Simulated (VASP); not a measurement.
# BN (P6_3/mmc) in VASP: single point with LDA

Aim: the single point of BN with LDA.

All numbers are computed with VASP 6.6.1; they aren't measurements. Logs are shortened: lines on timing, memory, paths and dates and some standing lists are left out, and cuts for length are marked.

### Step 1. The cell of the first run

Symmetry: P6_3/mmc, No. 194, hexagonal system. The conventional cell has a = 2.550 Å, b = 2.550 Å, c = 4.210 Å, α = 90.00°, β = 90.00°, γ = 120.00°. B (site symmetry -6m2) has 3 N at 1.47 Å within 2.0 Å. N (site symmetry -6m2) has 3 B at 1.47 Å within 2.0 Å.

### Step 2. Single point, LDA

Input file INCAR:

```
ALGO = Normal ; EDIFF = 1E-6
ENCUT = 600 ; GGA = CA
GGA_COMPAT = False ; ISIF = 2
ISMEAR = 0 ; LASPH = True
LCHARG = False ; LREAL = False
LWAVE = False ; NBANDS = 16
NELM = 120 ; PREC = Accurate
SIGMA = 0.1
```

Input file KPOINTS:

```
k-points
0
Gamma
  9 9 4
```

Input file POSCAR:

```
BN
1.0
    2.5500000000      0.0000000000      0.0000000000
   -1.2750000000      2.2083647797      0.0000000000
    0.0000000000      0.0000000000      4.2100000000
B N
2 2
Direct
    0.3333333333      0.6666666667      0.0000000000
    0.6666666667      0.3333333333      0.5000000000
    0.3333333333      0.6666666667      0.5000000000
    0.6666666667      0.3333333333      1.0000000000
```

Potentials or basis: VASP PAW LDA potentials, release 64 (B, N).

On the command line:

```console
$ cat potpaw_LDA.64/B/POTCAR potpaw_LDA.64/N/POTCAR > POTCAR
$ mpirun -np 1 vasp_std > vasp.out
```

OUTCAR:

```text
EDIFF = 1E-6
   ENCUT = 600
   GGA = CA
   ISIF = 2
   ISMEAR = 0
   LASPH = True
   LREAL = False
   NELM = 120
   PREC = Accurate

 ion  position               nearest neighbor table
   1  0.333  0.667  0.000-   4 1.47   4 1.47   4 1.47
   2  0.667  0.333  0.500-   3 1.47   3 1.47   3 1.47
   3  0.333  0.667  0.500-   2 1.47   2 1.47   2 1.47
   4  0.667  0.333  0.000-   1 1.47   1 1.47   1 1.47

  LATTYP: Found a hexagonal cell.
 ALAT       =     2.5500000000
 C/A-ratio  =     1.6509803922

  Lattice vectors:

 A1 = (   2.5500000000,   0.0000000000,   0.0000000000)
 A2 = (  -1.2750000000,   2.2083647797,   0.0000000000)
 A3 = (   0.0000000000,   0.0000000000,   4.2100000000)

Analysis of symmetry for initial positions (statically):
=====================================================================
 Subroutine PRICEL returns:
 Original cell was already a primitive cell.

 Routine SETGRP: Setting up the symmetry group for a
 hexagonal supercell.

 Subroutine GETGRP returns: Found 24 space group operations
 (whereof 12 operations were pure point group operations)
 out of a pool of 24 trial point group operations.

The static configuration has the point symmetry D_3h.
 The point group associated with its full space group is D_6h.

Analysis of symmetry for dynamics (positions and initial velocities):
=====================================================================
 Subroutine PRICEL returns:
 Original cell was already a primitive cell.

 Routine SETGRP: Setting up the symmetry group for a
 hexagonal supercell.

 Subroutine GETGRP returns: Found 24 space group operations
 (whereof 12 operations were pure point group operations)
 out of a pool of 24 trial point group operations.

The dynamic configuration has the point symmetry D_3h.
 The point group associated with its full space group is D_6h.

 Subroutine INISYM returns: Found 24 space group operations
 (whereof 12 operations are pure point group operations),
 and found     1 'primitive' translations

----------------------------------------------------------------------------------------

                                     Primitive cell

  volume of cell :      23.7079

  direct lattice vectors                    reciprocal lattice vectors
     2.550000000  0.000000000  0.000000000     0.392156863  0.226411870  0.000000000
    -1.275000000  2.208364780  0.000000000     0.000000000  0.452823741  0.000000000
     0.000000000  0.000000000  4.210000000     0.000000000  0.000000000  0.237529691

  length of vectors
     2.550000000  2.550000000  4.210000000     0.452823741  0.452823741  0.237529691

  position of ions in fractional coordinates (direct lattice)
     0.333333333  0.666666667  0.000000000
     0.666666667  0.333333333  0.500000000
     0.333333333  0.666666667  0.500000000
     0.666666667  0.333333333  0.000000000

  ion indices of the primitive-cell ions
   primitive index   ion index
                 1           1
                 2           2
                 3           3
                 4           4

----------------------------------------------------------------------------------------

 KPOINTS: k-points

Automatic generation of k-mesh.
 Grid dimensions read from file:
 generate k-points for:    9    9    4

 Generating k-lattice:

  Cartesian coordinates                     Fractional coordinates (reciprocal lattice)
     0.043572985  0.025156874  0.000000000     0.111111111  0.000000000  0.000000000
     0.000000000  0.050313749  0.000000000     0.000000000  0.111111111  0.000000000
     0.000000000  0.000000000  0.059382423     0.000000000  0.000000000  0.250000000

  Length of vectors
     0.050313749  0.050313749  0.059382423

  Shift w.r.t. Gamma in fractional coordinates (k-lattice)
     0.000000000  0.000000000  0.000000000

 Subroutine IBZKPT returns following result:
 ===========================================

 Found     36 irreducible k-points:

 Following reciprocal coordinates:
            Coordinates               Weight
  0.000000  0.000000  0.000000      1.000000
  0.111111  0.000000  0.000000      6.000000
  0.222222  0.000000  0.000000      6.000000
  0.333333  0.000000  0.000000      6.000000
  0.444444  0.000000  0.000000      6.000000
  0.111111  0.111111  0.000000      6.000000
[... 16 lines left out ...]
  0.333333  0.222222  0.250000     24.000000
  0.333333  0.333333  0.250000      4.000000
 [... further k-points ...]
   k-points           NKPTS =     36   k-points in BZ     NKDIM =     36   number of bands    NBANDS=     16
   number of dos      NEDOS =    301   number of ions     NIONS =      4
   total plane-waves  NPLWV =  14400
   dimension x,y,z NGX =    20 NGY =   20 NGZ =   36
   dimension x,y,z NGXF=    40 NGYF=   40 NGZF=   72
   ions per type =               2   2
   NGX,Y,Z   is equivalent  to a cutoff of  13.04, 13.04, 14.22 a.u.
   NGXF,Y,Z  is equivalent  to a cutoff of  26.08, 26.08, 28.43 a.u.
 SYSTEM =  unknown system
   PREC   = accura    normal or accurate (medium, high low for compatibility)
   ISTART =      0    job   : 0-new  1-cont  2-samecut
   ICHARG =      2    charge: 1-file 2-atom 10-const
   ISPIN  =      1    spin polarized calculation?
   LNONCOLLINEAR =      F non collinear calculations
   LSORBIT =      F    spin-orbit coupling
   LASPH  =      T    aspherical Exc in radial PAW
   ENCUT  =  600.0 eV  44.10 Ry    6.64 a.u.   5.09  5.09  8.41*2*pi/ulx,y,z
   NELM   =    120;   NELMIN=  2; NELMDL= -5     # of ELM steps
   EDIFF  = 0.1E-05   stopping-criterion for ELM
   LREAL  =      F    real-space projection
   EDIFFG = 0.1E-04   stopping-criterion for IOM
   NSW    =      0    number of steps for IOM
   IBRION =     -1    ionic relax: 0-MD 1-quasi-New 2-CG
   NFREE  =      0    steps in history (QN), initial steepest desc. (CG)
   ISIF   =      2    stress and relaxation
   ISYM   =      2    0-nonsym 1-usesym 2-fastsym
   POTIM  = 0.5000    time-step for ionic-motion
   TEBEG  =    0.0;   TEEND  =   0.0 temperature during run
   PSTRESS=    0.0 pullay stress
   NELECT =      16.0000    total number of electrons
   NUPDOWN=      -1.0000    fix difference up-down
   EMIN   =  10.00;   EMAX   =-10.00  energy-range for DOS
   EFERMI =   0.00;   METHOD = LEGACY
   ISMEAR =     0;   SIGMA  =   0.10  broadening in eV -4-tet -1-fermi 0-gaus
   EFERMI_NEDOS =   21; number of points for ismear=-14 and -15
   IALGO  =     38    algorithm
   IMIX   =      4    mixing-type and parameters
     AMIX     =   0.40;   BMIX     =  1.00
     AMIX_MAG =   1.60;   BMIX_MAG =  1.00
  volume/ion in A,a.u.               =       5.93        40.00
  Fermi-wavevector in a.u.,A,eV,Ry     =   1.435987  2.713622 28.056005  2.062058
  Thomas-Fermi vector in A             =   2.555225
   LORBIT       =      0    0 simple, 1 ext, 2 COOP (PROOUT), +10 PAW based schemes
   GGA     = CA    functional components
   LHFCALC =     F    Hartree Fock is set to
   AEXX    =    0.0000 exact exchange contribution
   IVDW    =     0    specifies the selected vdW correction
   LEPSILON=     F    determine dielectric tensor
   LRPA    =     F    only Hartree local field effects (RPA)
 non-spin polarized calculation
 Gauss-broadening in eV      SIGMA  =   0.10
  energy-cutoff  :      600.00
  volume of cell :       23.71
 maximum number of plane-waves:       807
   NGX = 11   NGY = 11   NGZ = 17

 number of electron      16.0000000 magnetization

 Free energy of the ion-electron system (eV)
  ---------------------------------------------------
  ext. energy  EPLUGINS =         0.00000000
  ---------------------------------------------------
  free energy    TOTEN  =       -36.92329910 eV

  energy without entropy =      -36.92329910  energy(sigma->0) =      -36.92329910

 E-fermi :   9.3243     XC(G=0): -13.0485

 val. band max:        8.7852076949   @ k =   0.1111   0.0000   0.0000
 cond. band min:      11.8462711039   @ k =   0.3333   0.3333   0.5000
 fundamental gap:      3.0610634090
 Fermi energy:         9.3242720281

 k-point     1 :       0.0000    0.0000    0.0000
  band No.  band energies     occupation
      1     -12.7643      2.00000
      2      -8.4857      2.00000
      3      -2.7937      2.00000
      4       4.4425      2.00000
      5       4.4425      2.00000
      6       5.8787      2.00000
[... 8 lines left out ...]
     15      18.5926      0.00000
     16      21.9918      0.00000

 k-point     2 :       0.1111    0.0000    0.0000
  band No.  band energies     occupation
      1     -12.5059      2.00000
      2      -8.3089      2.00000
      3      -2.4773      2.00000
      4       3.4059      2.00000
      5       3.9566      2.00000
      6       5.0629      2.00000
[... 8 lines left out ...]
     15      19.5301      0.00000
     16      21.5262      0.00000

 k-point     3 :       0.2222    0.0000    0.0000
  band No.  band energies     occupation
      1     -11.7458      2.00000
      2      -7.8299      2.00000
      3      -1.5476      2.00000
      4       1.1352      2.00000
      5       2.9613      2.00000
      6       3.1501      2.00000
[... 8 lines left out ...]
     15      20.7236      0.00000
     16      21.9048      0.00000

 k-point     4 :       0.3333    0.0000    0.0000
  band No.  band energies     occupation
      1     -10.5466      2.00000
      2      -7.2998      2.00000
      3      -1.0974      2.00000
      4      -0.0900      2.00000
      5       0.9752      2.00000
      6       2.0674      2.00000
[... 8 lines left out ...]
     15      23.2412      0.00000
     16      23.3826      0.00000
[... 324 lines left out ...]
 k-point    22 :       0.2222    0.2222    0.2500
  band No.  band energies     occupation
      1      -9.5551      2.00000
      2      -7.6035      2.00000
      3      -1.1461      2.00000
      4      -0.6098      2.00000
      5       1.0699      2.00000
      6       1.6453      2.00000
[... 8 lines left out ...]
     15      22.0635      0.00000
     16      25.0543      0.00000

 k-point    23 :       0.3333    0.2222    0.2500
  band No.  band energies     occupation
      1      -8.3336      2.00000
      2      -7.3297      2.00000
      3      -2.1197      2.00000
      4      -1.2802      2.00000
      5      -0.1612      2.00000
      6       1.0036      2.00000
[... 8 lines left out ...]
     15      23.5943      0.00000
     16      24.8684      0.00000

 k-point    24 :       0.3333    0.3333    0.2500
  band No.  band energies     occupation
      1      -7.5276      2.00000
      2      -7.5276      2.00000
      3      -2.2381      2.00000
      4      -0.7892      2.00000
      5      -0.7892      2.00000
      6      -0.3045      2.00000
[... 8 lines left out ...]
     15      23.9138      0.00000
     16      23.9138      0.00000

 [... further k-points ...]

------------------------ aborting loop because EDIFF is reached ----------------------------------------

  FORCE on cell =-STRESS in cart. coord.  units (eV):
  Direction    XX          YY          ZZ          XY          YZ          ZX
  --------------------------------------------------------------------------------------
  -------------------------------------------------------------------------------------
  Total       -1.1072866     -1.1072866      9.2999254      0.0000000      0.0000000      0.0000000
  in kB      -74.8303111    -74.8303111    628.4879576      0.0000000      0.0000000      0.0000000
  external PRESSURE =     159.6091118 kB  Pullay stress =       0.0000000 kB

 VOLUME and BASIS-vectors are now :
 -----------------------------------------------------------------------------
  energy-cutoff  :      600.00
  volume of cell :       23.71
      direct lattice vectors                 reciprocal lattice vectors
     2.550000000  0.000000000  0.000000000     0.392156863  0.226411870  0.000000000
    -1.275000000  2.208364780  0.000000000     0.000000000  0.452823741  0.000000000
     0.000000000  0.000000000  4.210000000     0.000000000  0.000000000  0.237529691

 POSITION                                       TOTAL-FORCE (eV/Angst)
 -----------------------------------------------------------------------------------
     -0.00000      1.47224      0.00000        -0.000000     -0.000000      0.000000
      1.27500      0.73612      2.10500         0.000000      0.000000      0.000000
     -0.00000      1.47224      2.10500         0.000000      0.000000      0.000000
      1.27500      0.73612      0.00000        -0.000000     -0.000000      0.000000
 -----------------------------------------------------------------------------------
    total drift:                               -0.000000      0.000000      0.000000

  FREE ENERGIE OF THE ION-ELECTRON SYSTEM (eV)
  ---------------------------------------------------
  free  energy   TOTEN  =       -36.9232991025 eV

  energy  without entropy=      -36.9232991025  energy(sigma->0) =      -36.92329910
```

Run time: 17 s. Hardware: 1 thread of Intel Xeon 8481C, shared host; peak memory 0.13 GiB.

What came out:

```
Free energy            : -36.9233 eV
Pressure               : 16.0 GPa
Band gap on the k mesh : 3.06 eV (least direct gap 4.58 eV)
```

Stress tensor (GPa, compression positive):
```
-7.48  0.00  0.00
 0.00 -7.48  0.00
 0.00  0.00 62.85
```

Levels at points of the mesh, in eV from the valence-band top:
```
           k point  band 6  band 7  band 8  band 9  band 10  band 11
(0.00, 0.00, 0.00)   -2.91   -2.91   -0.05    7.54     7.54     8.36
(0.00, 0.00, 0.50)   -3.66   -3.66   -3.66    8.20     8.20     8.47
```

Caveat: the stress differs along the axes, from -7 to 63 GPa.
